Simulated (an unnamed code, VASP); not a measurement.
One calculation of NbAs, two programs

Contents of INCAR:

```
PREC = Accurate
ENCUT = 500
EDIFF = 1E-6
ISMEAR = -1
SIGMA = 0.05
LREAL = False
LASPH = True
NELM = 120
ALGO = Normal
ISIF = 2
LWAVE = False
LCHARG = False
NBANDS = 16
GGA_COMPAT = False
```

File KPOINTS:

```
regular mesh
0
Gamma
  14 14 14
```

POSCAR

```
NbAs
1.0
    0.0000000000      2.3837350143      2.3837350143
    2.3837350143      0.0000000000      2.3837350143
    2.3837350143      2.3837350143      0.0000000000
Nb As
1 1
Direct
    0.0000000000      0.0000000000      0.0000000000
    0.5000000000      0.5000000000      0.5000000000
```

Input for the unnamed code:

```yaml
crystal:
  lattice:
    - [0.0, 2.3837350143, 2.3837350143]
    - [2.3837350143, 0.0, 2.3837350143]
    - [2.3837350143, 2.3837350143, 0.0]
  atoms:
    - { symbol: Nb, position: [0.0, 0.0, 0.0] }
    - { symbol: As, position: [0.5, 0.5, 0.5] }
kpoints:
  mp_grid: { grid: [14, 14, 14] }
scf:
  occupations: { method: fermi_dirac, width: 0.05 }
hamiltonian:
  xc: lda
  pseudopotentials: { kind: all_electron, lapw: { basis_error: 0.001 } }
output:
  forces: true
  stress: true
  eigenvalues: true
  populations: true
```

Change from the starting cell: volume scaled by 0.78, LAPW.

Alike in both runs: task single point; functional LDA; k mesh 14 × 14 × 14; occupations fermi-dirac, width 0.05 eV; no spin polarisation.

```csv
,VASP,unnamed code
version,VASP 6.6.1,unnamed code
potentials or method,"VASP PAW LDA potentials, release 64 (Nb_sv, As), cutoff 500 eV","all-electron LAPW, scalar-relativistic"
```

```csv
,VASP,unnamed code,unnamed code less VASP
pressure (GPa),71.9,70.7,-1.18
```

LDA's correlation is that of Perdew and Zunger in VASP and of Perdew and Wang (1992) in the unnamed code. Both programs put the cell under a high pressure, so it lies far from rest at this level. The unnamed code ran all-electron here, and VASP with PAW potentials.

Noted on VASP's run: the cell as given lies far from equilibrium.

How long it took:

|  | unnamed code | VASP |
| --- | --- | --- |
| wall time | 39 s | not given |
| run on | 1 thread | 1 core |
| processor | Arm Neoverse V1 | Intel Xeon 8259CL |
| launch command | `dft run input.yaml --threads 1 --pin off --max-ram 2048MiB --backend cpu --events-out ev --progress --plain --runs-dir out` | `mpirun -np 1 vasp_std > vasp.out` |

Each run was timed once on a host shared with other jobs, which can slow it. A time includes anything else that the run computed. The unnamed code was a development build.
